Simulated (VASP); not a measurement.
# K2Ta3O8 in VASP: a series of runs, part 2 of 2

VASP 6.6.1. The steps go on from the part before.

## 3. Single point, r2SCAN

Input file POSCAR:

```
K2Ta3O8
1.0
    3.9901837646      0.0000000000      0.0000000000
    0.0000000000      3.9901837646      0.0000000000
    0.0000000000      0.0000000000     22.9803675292
Ta O K
3 8 2
Direct
    0.0000000000      0.0000000000      0.3296920046
    0.0000000000      0.0000000000      0.5000000009
    0.0000000000      0.0000000000      0.6703079955
    0.5000000000      0.0000000000      0.3208352204
    0.0000000000      0.5000000000      0.3208352204
    0.0000000000      0.0000000000      0.4103715228
    0.5000000000      0.0000000000      0.4999999998
    0.0000000000      0.5000000000      0.4999999998
    0.0000000000      0.0000000000      0.5896284785
    0.5000000000      0.0000000000      0.6791647816
    0.0000000000      0.5000000000      0.6791647816
    0.5000000000      0.5000000000      0.4123744956
    0.5000000000      0.5000000000      0.5876254985
```

Input file INCAR.step1:

```
  PREC = Accurate
  ENCUT = 520
  ISMEAR = 0
  SIGMA = 0.05
  LREAL = F
  LASPH = T
  NELM = 100
  LDIPOL = T
  IDIPOL = 3
  DIPOL = 0.5 0.5 0.500
  NBANDS = 62
  GGA = PE
  ALGO = Normal
  EDIFF = 1E-4
  LWAVE = T
  LCHARG = F
```

Input file INCAR.step2:

```
  PREC = Accurate
  ENCUT = 520
  EDIFF = 1E-6
  ISMEAR = 0
  SIGMA = 0.05
  LREAL = F
  LASPH = T
  NELM = 100
  ALGO = Normal
  ISIF = 2
  LWAVE = F
  LCHARG = T
  LDIPOL = T
  IDIPOL = 3
  DIPOL = 0.5 0.5 0.500
  METAGGA = R2SCAN
  LMIXTAU = T
  LELF = T
  LVHAR = T
  LVACPOTAV = T
  NBANDS = 62
  ISTART = 1
```

Input file KPOINTS:

```
regular mesh
0
Gamma
  7 7 1
```

Potentials or basis: VASP PAW PBE potentials, release 64 (Ta_pv, O, K_sv).

Started as:

```console
> cat potpaw_PBE.64/Ta_pv/POTCAR potpaw_PBE.64/O/POTCAR potpaw_PBE.64/K_sv/POTCAR > POTCAR
> cp INCAR.step1 INCAR
> mpirun -np 1 vasp_std > vasp.out
> cp INCAR.step2 INCAR
> mpirun -np 1 vasp_std > vasp.out
```

OUTCAR:

```text
PREC = Accurate
   ENCUT = 520
   EDIFF = 1E-6
   ISMEAR = 0
   LREAL = F
   LASPH = T
   NELM = 100
   ISIF = 2
   METAGGA = R2SCAN
   ISTART = 1

 ion  position               nearest neighbor table
   1  0.000  0.000  0.330-   6 1.85   5 2.01   4 2.01   5 2.01   4 2.01  12 3.40  12 3.40  12 3.40
                            12 3.40
   2  0.000  0.000  0.500-   7 2.00   8 2.00   8 2.00   7 2.00   9 2.06   6 2.06  13 3.47  13 3.47
                            13 3.47  13 3.47  12 3.47  12 3.47  12 3.47  12 3.47
   3  0.000  0.000  0.670-   9 1.85  10 2.01  11 2.01  11 2.01  10 2.01  13 3.40  13 3.40  13 3.40
                            13 3.40
   4  0.500  0.000  0.321-   1 2.01   1 2.01
   5  0.000  0.500  0.321-   1 2.01   1 2.01
   6  0.000  0.000  0.410-   1 1.85   2 2.06  12 2.82  12 2.82  12 2.82  12 2.82
   7  0.500  0.000  0.500-   2 2.00   2 2.00  13 2.83  13 2.83  12 2.83  12 2.83
   8  0.000  0.500  0.500-   2 2.00   2 2.00  13 2.83  13 2.83  12 2.83  12 2.83
   9  0.000  0.000  0.590-   3 1.85   2 2.06  13 2.82  13 2.82  13 2.82  13 2.82
  10  0.500  0.000  0.679-   3 2.01   3 2.01
  11  0.000  0.500  0.679-   3 2.01   3 2.01
  12  0.500  0.500  0.412-   6 2.82   6 2.82   6 2.82   6 2.82   7 2.83   8 2.83   8 2.83   7 2.83
                             1 3.40   1 3.40   1 3.40   1 3.40   2 3.47   2 3.47   2 3.47   2 3.47
  13  0.500  0.500  0.588-   9 2.82   9 2.82   9 2.82   9 2.82   8 2.83   8 2.83   7 2.83   7 2.83
                             3 3.40   3 3.40   3 3.40   3 3.40   2 3.47   2 3.47   2 3.47   2 3.47

  LATTYP: Found a simple tetragonal cell.
 ALAT       =     3.9901837646
 C/A-ratio  =     5.7592253603

  Lattice vectors:

 A1 = (   3.9901837646,   0.0000000000,   0.0000000000)
 A2 = (   0.0000000000,   3.9901837646,   0.0000000000)
 A3 = (   0.0000000000,   0.0000000000,  22.9803675292)

Analysis of symmetry for initial positions (statically):
=====================================================================
 Subroutine PRICEL returns:
 Original cell was already a primitive cell.

 Routine SETGRP: Setting up the symmetry group for a
 simple tetragonal supercell.

 Subroutine GETGRP returns: Found 16 space group operations
 (whereof 16 operations were pure point group operations)
 out of a pool of 16 trial point group operations.

The static configuration has the point symmetry D_4h.

Analysis of symmetry for dynamics (positions and initial velocities):
=====================================================================
 Subroutine PRICEL returns:
 Original cell was already a primitive cell.

 Routine SETGRP: Setting up the symmetry group for a
 simple tetragonal supercell.

 Subroutine GETGRP returns: Found 16 space group operations
 (whereof 16 operations were pure point group operations)
 out of a pool of 16 trial point group operations.

The dynamic configuration has the point symmetry D_4h.

 Subroutine INISYM returns: Found 16 space group operations
 (whereof 16 operations are pure point group operations),
 and found     1 'primitive' translations

----------------------------------------------------------------------------------------

                                     Primitive cell

  volume of cell :     365.8834

  direct lattice vectors                    reciprocal lattice vectors
     3.990183765  0.000000000  0.000000000     0.250615024  0.000000000  0.000000000
[... 85 lines left out ...]
   ISTART =      1    job   : 0-new  1-cont  2-samecut
   ICHARG =      0    charge: 1-file 2-atom 10-const
   ISPIN  =      1    spin polarized calculation?
   LNONCOLLINEAR =      F non collinear calculations
   LSORBIT =      F    spin-orbit coupling
   LASPH  =      T    aspherical Exc in radial PAW
   ENCUT  =  520.0 eV  38.22 Ry    6.18 a.u.   7.42  7.42 42.73*2*pi/ulx,y,z
   NELM   =    100;   NELMIN=  2; NELMDL=  0     # of ELM steps
   EDIFF  = 0.1E-05   stopping-criterion for ELM
   LREAL  =      F    real-space projection
   EDIFFG = 0.1E-04   stopping-criterion for IOM
   NSW    =      0    number of steps for IOM
   IBRION =     -1    ionic relax: 0-MD 1-quasi-New 2-CG
   NFREE  =      0    steps in history (QN), initial steepest desc. (CG)
   ISIF   =      2    stress and relaxation
   ISYM   =      2    0-nonsym 1-usesym 2-fastsym
   POTIM  = 0.5000    time-step for ionic-motion
   TEBEG  =    0.0;   TEEND  =   0.0 temperature during run
   PSTRESS=    0.0 pullay stress
   NELECT =      99.0000    total number of electrons
   NUPDOWN=      -1.0000    fix difference up-down
   EMIN   =  10.00;   EMAX   =-10.00  energy-range for DOS
   EFERMI =   0.00;   METHOD = LEGACY
   ISMEAR =     0;   SIGMA  =   0.05  broadening in eV -4-tet -1-fermi 0-gaus
   EFERMI_NEDOS =   21; number of points for ismear=-14 and -15
   IALGO  =     38    algorithm
   IMIX   =      4    mixing-type and parameters
     AMIX     =   0.40;   BMIX     =  1.00
     AMIX_MAG =   1.60;   BMIX_MAG =  1.00
  volume/ion in A,a.u.               =      28.14       189.93
  Fermi-wavevector in a.u.,A,eV,Ry     =   1.058861  2.000957 15.254672  1.121187
  Thomas-Fermi vector in A             =   2.194186
   LORBIT       =      0    0 simple, 1 ext, 2 COOP (PROOUT), +10 PAW based schemes
   METAGGA = R2SCAN    functional components
   LHFCALC =     F    Hartree Fock is set to
   AEXX    =    0.0000 exact exchange contribution
   IVDW    =     0    specifies the selected vdW correction
   LEPSILON=     F    determine dielectric tensor
   LRPA    =     F    only Hartree local field effects (RPA)
 non-spin polarized calculation
 Gauss-broadening in eV      SIGMA  =   0.05
  energy-cutoff  :      520.00
  volume of cell :      365.88
 maximum number of plane-waves:      9965
 NGX is ok and might be reduce to    30

 number of electron      98.9999951 magnetization

 dipolmoment           0.000000      0.000000      0.000000 electrons x Angstroem

 Free energy of the ion-electron system (eV)
  ---------------------------------------------------
  ext. energy  EPLUGINS =         0.00000000
  ---------------------------------------------------
  free energy    TOTEN  =      -241.17728668 eV

  energy without entropy =     -241.17240996  energy(sigma->0) =     -241.17484832

 E-fermi :   0.7716     XC(G=0):  -5.7131

 val. band max:        0.7586778220   @ k =   0.1429   0.0000   0.0000
 cond. band min:       0.8135242372   @ k =   0.2857   0.1429   0.0000
 fundamental gap:      0.0548464152
 Fermi energy:         0.7716164810

 k-point     1 :       0.0000    0.0000    0.0000
  band No.  band energies     occupation
      1     -38.0193      2.00000
      2     -38.0162      2.00000
      3     -37.5780      2.00000
      4     -37.5780      2.00000
      5     -37.5780      2.00000
      6     -37.5780      2.00000
[... 629 lines left out ...]
     60       4.5101      0.00000
     61       6.4273      0.00000
 [bands above 61 left out]

------------------------ aborting loop because EDIFF is reached ----------------------------------------

  FORCE on cell =-STRESS in cart. coord.  units (eV):
  Direction    XX          YY          ZZ          XY          YZ          ZX
  --------------------------------------------------------------------------------------
  -------------------------------------------------------------------------------------
  Total       -7.0653640     -7.0653640      0.9220315      0.0000000      0.0000000     -0.0000000
  in kB      -30.9387212    -30.9387212      4.0375097      0.0000000      0.0000000     -0.0000000
  external PRESSURE =     -19.2799775 kB  Pullay stress =       0.0000000 kB

 VOLUME and BASIS-vectors are now :
 -----------------------------------------------------------------------------
  energy-cutoff  :      520.00
  volume of cell :      365.88
      direct lattice vectors                 reciprocal lattice vectors
     3.990183765  0.000000000  0.000000000     0.250615024  0.000000000  0.000000000
     0.000000000  3.990183765  0.000000000     0.000000000  0.250615024  0.000000000
     0.000000000  0.000000000 22.980367529     0.000000000  0.000000000  0.043515405

 POSITION                                       TOTAL-FORCE (eV/Angst)
 -----------------------------------------------------------------------------------
      0.00000      0.00000      7.57644         0.000000     -0.000000     -0.185752
      0.00000      0.00000     11.49018         0.000000      0.000000      0.000000
      0.00000      0.00000     15.40392        -0.000000     -0.000000      0.185752
      1.99509      0.00000      7.37291         0.000000      0.000000     -0.012227
      0.00000      1.99509      7.37291         0.000000      0.000000     -0.012227
      0.00000      0.00000      9.43049         0.000000      0.000000      0.129005
      1.99509      0.00000     11.49018         0.000000      0.000000      0.000000
      0.00000      1.99509     11.49018         0.000000      0.000000      0.000000
      0.00000      0.00000     13.54988         0.000000      0.000000     -0.129005
      1.99509      0.00000     15.60746         0.000000      0.000000      0.012227
      0.00000      1.99509     15.60746        -0.000000      0.000000      0.012227
      1.99509      1.99509      9.47652        -0.000000      0.000000     -0.004063
      1.99509      1.99509     13.50385         0.000000      0.000000      0.004063
 -----------------------------------------------------------------------------------
    total drift:                                0.000000      0.000000     -0.000039

  FREE ENERGIE OF THE ION-ELECTRON SYSTEM (eV)
  ---------------------------------------------------
  free  energy   TOTEN  =      -241.1772866806 eV

  energy  without entropy=     -241.1724099623  energy(sigma->0) =     -241.17484832

 vacuum level on the upper side and lower side of the slab         3.356         3.356
```

Wall time 24 min (1 thread of Intel Xeon Platinum 8259CL at 2.50GHz (Skylake/Cascade Lake), shared host); peak memory 0.56 GiB.

Results:

| Item | Value |
| --- | --- |
| Free energy | -241.1773 eV |
| Largest force | 0.186 eV/Å |
| Band gap on the k mesh | zero (an odd number of electrons rules out a gap without spin polarisation) |

Forces on the atoms (eV/Å):
```
Ta   0.000  0.000 -0.186
Ta   0.000  0.000  0.000
Ta   0.000  0.000  0.186
O    0.000  0.000 -0.012
O    0.000  0.000 -0.012
O    0.000  0.000  0.129
O    0.000  0.000  0.000
O    0.000  0.000  0.000
O    0.000  0.000 -0.129
O    0.000  0.000  0.012
O    0.000  0.000  0.012
K    0.000  0.000 -0.004
K    0.000  0.000  0.004
```

Caveat: the PAW data sets were made with another functional, which shifts forces and pressure a little; spin-orbit coupling is left out, which moves the levels of the heavy elements; an odd number of electrons without spin polarisation forces a metal; a magnetic or distorted state may lie lower.

The gap in the log of VASP goes by the Fermi energy; the results here count the filled bands.